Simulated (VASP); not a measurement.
# SnO3 in VASP: notebook, part 2 of 2

VASP 6.6.1. The steps go on from the part before.

## Step 3: Relaxation of cell and atoms, PBE

INCAR reads:

```
SYSTEM = SnO3
ALGO = Normal
EDIFF = 1E-7
EDIFFG = -0.08
ENCUT = 600
GGA = PE
GGA_COMPAT = .False.
IBRION = 2
ISIF = 3
ISMEAR = 0
LASPH = .True.
LCHARG = .False.
LREAL = .False.
LWAVE = .False.
NELM = 120
NELMIN = 4
NSW = 36
PREC = Accurate
SIGMA = 0.2
```

KPOINTS reads:

```
k-points
0
Gamma
  6 6 6
  0 0 0
```

POSCAR reads:

```
SnO3
1.0
   -2.5106802800      2.5106802800      2.5106802800
    2.5106802800     -2.5106802800      2.5106802800
    2.5106802800      2.5106802800     -2.5106802800
Sn O
1 3
Direct
    0.0000000000      0.0000000000      0.0000000000
    0.0000000000      0.5000000000      0.5000000000
    0.5000000000      0.0000000000      0.5000000000
    0.5000000000      0.5000000000      0.0000000000
```

Potentials or basis: VASP PAW PBE potentials, release 64 (Sn_d, O).

Command:

```sh
$ cat potpaw_PBE.64/Sn_d/POTCAR potpaw_PBE.64/O/POTCAR > POTCAR
$ mpirun -np 1 vasp_std > vasp.out
```

OUTCAR:

```text
SYSTEM = SnO3
   EDIFF = 1E-7
   EDIFFG = -0.08
   ENCUT = 600
   GGA = PE
   IBRION = 2
   ISIF = 3
   ISMEAR = 0
   LASPH = .True.
   LREAL = .False.
   NELM = 120
   NELMIN = 4
   NSW = 36
   PREC = Accurate

 ion  position               nearest neighbor table
   1  0.000  0.000  0.000-   2 2.51   3 2.51   4 2.51   2 2.51   3 2.51   4 2.51
   2  0.000  0.500  0.500-   1 2.51   1 2.51
   3  0.500  0.000  0.500-   1 2.51   1 2.51
   4  0.500  0.500  0.000-   1 2.51   1 2.51

  LATTYP: Found a body centered cubic cell.
 ALAT       =     5.0213605600

  Lattice vectors:

 A1 = (  -2.5106802800,   2.5106802800,   2.5106802800)
 A2 = (   2.5106802800,  -2.5106802800,   2.5106802800)
 A3 = (   2.5106802800,   2.5106802800,  -2.5106802800)

Analysis of symmetry for initial positions (statically):
=====================================================================
 Subroutine PRICEL returns:
 Original cell was already a primitive cell.

 Routine SETGRP: Setting up the symmetry group for a
 body centered cubic supercell.

 Subroutine GETGRP returns: Found 48 space group operations
 (whereof 48 operations were pure point group operations)
 out of a pool of 48 trial point group operations.

The static configuration has the point symmetry O_h .

Analysis of symmetry for dynamics (positions and initial velocities):
=====================================================================
 Subroutine PRICEL returns:
 Original cell was already a primitive cell.

 Routine SETGRP: Setting up the symmetry group for a
 body centered cubic supercell.

 Subroutine GETGRP returns: Found 48 space group operations
 (whereof 48 operations were pure point group operations)
 out of a pool of 48 trial point group operations.

The dynamic configuration has the point symmetry O_h .

 Subroutine INISYM returns: Found 48 space group operations
 (whereof 48 operations are pure point group operations),
 and found     1 'primitive' translations

----------------------------------------------------------------------------------------

                                     Primitive cell

  volume of cell :      63.3044

  direct lattice vectors                    reciprocal lattice vectors
    -2.510680280  2.510680280  2.510680280     0.000000000  0.199149212  0.199149212
     2.510680280 -2.510680280  2.510680280     0.199149212  0.000000000  0.199149212
     2.510680280  2.510680280 -2.510680280     0.199149212  0.199149212  0.000000000

  length of vectors
     4.348625807  4.348625807  4.348625807     0.281639517  0.281639517  0.281639517

  position of ions in fractional coordinates (direct lattice)
     0.000000000  0.000000000  0.000000000
     0.000000000  0.500000000  0.500000000
     0.500000000  0.000000000  0.500000000
     0.500000000  0.500000000  0.000000000

  ion indices of the primitive-cell ions
   primitive index   ion index
                 1           1
                 2           2
                 3           3
                 4           4

----------------------------------------------------------------------------------------

 KPOINTS: k-points

Automatic generation of k-mesh.
 Grid dimensions read from file:
 generate k-points for:    6    6    6

 Generating k-lattice:

  Cartesian coordinates                     Fractional coordinates (reciprocal lattice)
     0.000000000  0.033191535  0.033191535     0.166666667  0.000000000  0.000000000
     0.033191535  0.000000000  0.033191535     0.000000000  0.166666667  0.000000000
     0.033191535  0.033191535  0.000000000     0.000000000  0.000000000  0.166666667

  Length of vectors
     0.046939919  0.046939919  0.046939919

  Shift w.r.t. Gamma in fractional coordinates (k-lattice)
     0.000000000  0.000000000  0.000000000

 Subroutine IBZKPT returns following result:
 ===========================================

 Found     16 irreducible k-points:

 Following reciprocal coordinates:
            Coordinates               Weight
  0.000000  0.000000  0.000000      1.000000
  0.166667  0.000000  0.000000     12.000000
  0.333333  0.000000  0.000000     12.000000
  0.500000  0.000000  0.000000      6.000000
  0.166667  0.166667  0.000000     24.000000
  0.333333  0.166667  0.000000     48.000000
[... 8 lines left out ...]
  0.500000  0.500000  0.333333     12.000000
  0.500000  0.500000  0.500000      1.000000
   k-points           NKPTS =     16   k-points in BZ     NKDIM =     16   number of bands    NBANDS=     20
   number of dos      NEDOS =    301   number of ions     NIONS =      4
   total plane-waves  NPLWV =  46656
   dimension x,y,z NGX =    36 NGY =   36 NGZ =   36
   dimension x,y,z NGXF=    72 NGYF=   72 NGZF=   72
   ions per type =               1   3
   NGX,Y,Z   is equivalent  to a cutoff of  13.76, 13.76, 13.76 a.u.
   NGXF,Y,Z  is equivalent  to a cutoff of  27.53, 27.53, 27.53 a.u.
 SYSTEM =  SnO3
   PREC   = accura    normal or accurate (medium, high low for compatibility)
   ISTART =      0    job   : 0-new  1-cont  2-samecut
   ICHARG =      2    charge: 1-file 2-atom 10-const
   ISPIN  =      1    spin polarized calculation?
   LNONCOLLINEAR =      F non collinear calculations
   LSORBIT =      F    spin-orbit coupling
   LASPH  =      T    aspherical Exc in radial PAW
   ENCUT  =  600.0 eV  44.10 Ry    6.64 a.u.   8.69  8.69  8.69*2*pi/ulx,y,z
   NELM   =    120;   NELMIN=  4; NELMDL= -5     # of ELM steps
   EDIFF  = 0.1E-06   stopping-criterion for ELM
   LREAL  =      F    real-space projection
   EDIFFG = -.8E-01   stopping-criterion for IOM
   NSW    =     36    number of steps for IOM
   IBRION =      2    ionic relax: 0-MD 1-quasi-New 2-CG
   NFREE  =      1    steps in history (QN), initial steepest desc. (CG)
   ISIF   =      3    stress and relaxation
   ISYM   =      2    0-nonsym 1-usesym 2-fastsym
   POTIM  = 0.5000    time-step for ionic-motion
   TEBEG  =    0.0;   TEEND  =   0.0 temperature during run
   PSTRESS=    0.0 pullay stress
   NELECT =      32.0000    total number of electrons
   NUPDOWN=      -1.0000    fix difference up-down
   EMIN   =  10.00;   EMAX   =-10.00  energy-range for DOS
   EFERMI =   0.00;   METHOD = LEGACY
   ISMEAR =     0;   SIGMA  =   0.20  broadening in eV -4-tet -1-fermi 0-gaus
   EFERMI_NEDOS =   21; number of points for ismear=-14 and -15
   IALGO  =     38    algorithm
   IMIX   =      4    mixing-type and parameters
     AMIX     =   0.40;   BMIX     =  1.00
     AMIX_MAG =   1.60;   BMIX_MAG =  1.00
  volume/ion in A,a.u.               =      15.83       106.80
  Fermi-wavevector in a.u.,A,eV,Ry     =   1.304108  2.464406 23.139381  1.700697
  Thomas-Fermi vector in A             =   2.435065
   LORBIT       =      0    0 simple, 1 ext, 2 COOP (PROOUT), +10 PAW based schemes
   GGA     = PE    functional components
   LHFCALC =     F    Hartree Fock is set to
   AEXX    =    0.0000 exact exchange contribution
   IVDW    =     0    specifies the selected vdW correction
   LEPSILON=     F    determine dielectric tensor
   LRPA    =     F    only Hartree local field effects (RPA)
 conjugate gradient relaxation of ions
 non-spin polarized calculation
 Gauss-broadening in eV      SIGMA  =   0.20
  energy-cutoff  :      600.00
  volume of cell :       63.30
 maximum number of plane-waves:      2136
   NGX = 17   NGY = 17   NGZ = 17

--------------------------------------- Ionic step        1  -------------------------------------------

 number of electron      31.9999997 magnetization

 Free energy of the ion-electron system (eV)
  ---------------------------------------------------
  ext. energy  EPLUGINS =         0.00000000
  ---------------------------------------------------
  free energy    TOTEN  =       -17.18224617 eV

  energy without entropy =      -17.12865701  energy(sigma->0) =      -17.15545159

 E-fermi :   2.1793     XC(G=0):  -9.7496

 val. band max:        1.9537316070   @ k =  -0.3333   0.5000   0.1667
 cond. band min:       2.1983331433   @ k =  -0.3333   0.3333   0.1667
 fundamental gap:      0.2446015363
 Fermi energy:         2.1793346334

 k-point     1 :       0.0000    0.0000    0.0000
  band No.  band energies     occupation
      1     -18.8430      2.00000
      2     -18.8430      2.00000
      3     -18.8072      2.00000
      4     -18.8072      2.00000
      5     -18.8072      2.00000
      6     -15.3330      2.00000
[... 12 lines left out ...]
     19       9.7323      0.00000
[... 417 lines left out ...]
  energy  without entropy=      -19.0089381733  energy(sigma->0) =      -19.05050316

--------------------------------------- Ionic step        3  -------------------------------------------

 number of electron      31.9999998 magnetization

 Free energy of the ion-electron system (eV)
  ---------------------------------------------------
  ext. energy  EPLUGINS =         0.00000000
  ---------------------------------------------------
  free energy    TOTEN  =       -19.15873059 eV

  energy without entropy =      -19.07351575  energy(sigma->0) =      -19.11612317

 E-fermi :   7.1317     XC(G=0): -11.7068

 val. band max:        6.9123875714   @ k =  -0.1667   0.1667   0.1667
 cond. band min:       7.1497233041   @ k =   0.1667   0.0000   0.0000
 fundamental gap:      0.2373357327
 Fermi energy:         7.1317132364

 k-point     1 :       0.0000    0.0000    0.0000
  band No.  band energies     occupation
      1     -14.9810      2.00000
      2     -14.9810      2.00000
      3     -14.7217      2.00000
      4     -14.7217      2.00000
      5     -14.7217      2.00000
      6     -13.4777      2.00000
[... 12 lines left out ...]
     19      15.7970      0.00000
[... 375 lines left out ...]
  FREE ENERGIE OF THE ION-ELECTRON SYSTEM (eV)
  ---------------------------------------------------
  free  energy   TOTEN  =       -19.1587305889 eV

  energy  without entropy=      -19.0735157513  energy(sigma->0) =      -19.11612317

 reached required accuracy - stopping structural energy minimisation
```

OSZICAR:

```text
N       E                     dE             d eps       ncg     rms          rms(c)
DAV:   1     0.349283852377E+03    0.34928E+03   -0.17477E+04   660   0.224E+03
DAV:   2     0.208683061064E+02   -0.32842E+03   -0.31599E+03   756   0.548E+02
DAV:   3    -0.172717205796E+02   -0.38140E+02   -0.36236E+02   744   0.165E+02
[... 33 lines left out ...]
DAV:   6    -0.191587278203E+02   -0.30460E-07   -0.82170E-05   856   0.988E-02    0.247E-02
DAV:   7    -0.191587297658E+02   -0.19456E-05   -0.15567E-05   892   0.596E-02    0.358E-03
DAV:   8    -0.191587302893E+02   -0.52350E-06   -0.21316E-06   772   0.181E-02    0.996E-04
DAV:   9    -0.191587305892E+02   -0.29992E-06   -0.80541E-08   424   0.307E-03    0.248E-04
DAV:  10    -0.191587305889E+02    0.33242E-09   -0.15118E-08   384   0.197E-03
   3 F= -.19158731E+02 E0= -.19116123E+02  d E =-.197648E+01
```

CONTCAR:

```text
SnO3
   1.00000000000000
    -2.2136693294224052    2.2136693294224052    2.2136693294224052
     2.2136693294224052   -2.2136693294224052    2.2136693294224052
     2.2136693294224052    2.2136693294224052   -2.2136693294224052
  Sn              O
     1     3
Direct
     0.0000000000000000    0.0000000000000000    0.0000000000000000
     0.0000000000000000    0.5000000000000000    0.5000000000000000
     0.5000000000000000    0.0000000000000000    0.5000000000000000
     0.5000000000000000    0.5000000000000000    0.0000000000000000

  0.00000000E+00  0.00000000E+00  0.00000000E+00
  0.00000000E+00  0.00000000E+00  0.00000000E+00
  0.00000000E+00  0.00000000E+00  0.00000000E+00
  0.00000000E+00  0.00000000E+00  0.00000000E+00
```

It took 53 s on 1 thread of Intel Xeon (Emerald Rapids), shared host; peak memory 0.22 GiB.

Results:

```
Free energy                           : -19.1587 eV
Relaxed volume                        : 10.85 Å³/atom
Relaxed cell                          : a = 3.834 Å, b = 3.834 Å, c = 3.834 Å, α = 109.47°, β = 109.47°, γ = 109.47°
Space group after relaxing (to 0.1 Å) : Im-3m (No. 229)
Energy gained by relaxing             : 494.1 meV/atom
Ionic steps                           : 3
Pressure after relaxing               : -0.2 GPa
Band gap on the k mesh                : zero (bands 16 and 17 overlap by 1.64 eV)
```

The path:
| step | energy change (eV) | largest force (eV/Å) | pressure (GPa) | volume (Å³) |
| --- | --- | --- | --- | --- |
| 1 | 0.0000 | 0.0000 | -21.26 | 63.30 |
| 2 | -1.9098 | 0.0000 | -7.66 | 45.95 |
| 3 | -1.9765 | 0.0000 | -0.24 | 43.39 |

Final structure:
```cif
data_structure
_symmetry_space_group_name_H-M 'P 1'
_symmetry_Int_Tables_number 1
_cell_length_a 3.8342
_cell_length_b 3.8342
_cell_length_c 3.8342
_cell_angle_alpha 109.471
_cell_angle_beta 109.471
_cell_angle_gamma 109.471
_cell_volume 43.39
loop_
_atom_site_label
_atom_site_type_symbol
_atom_site_fract_x
_atom_site_fract_y
_atom_site_fract_z
_atom_site_occupancy
Sn1 Sn 0.00000 0.00000 0.00000 1
O1 O 0.00000 0.50000 0.50000 1
O2 O 0.50000 0.00000 0.50000 1
O3 O 0.50000 0.50000 0.00000 1
```

Levels at points of the mesh, in eV from the Fermi level:
```csv
k point,band 14,band 15,band 16,band 17,band 18,band 19
"(0.00, 0.00, 0.00)",-5.08,-3.21,0.42,0.42,0.42,8.67
"(0.50, 0.00, 0.00)",-2.60,-2.56,-1.93,0.56,2.74,4.73
"(0.50, 0.50, 0.50)",-3.48,-2.48,0.59,0.59,0.59,8.39
```

Caveat: the volume moved by over 15 % at a fixed basis, so the end points are rough; spin-orbit coupling is left out, which moves the levels of the heavy elements.

The gap in the log of VASP goes by the Fermi energy; the results here count the filled bands.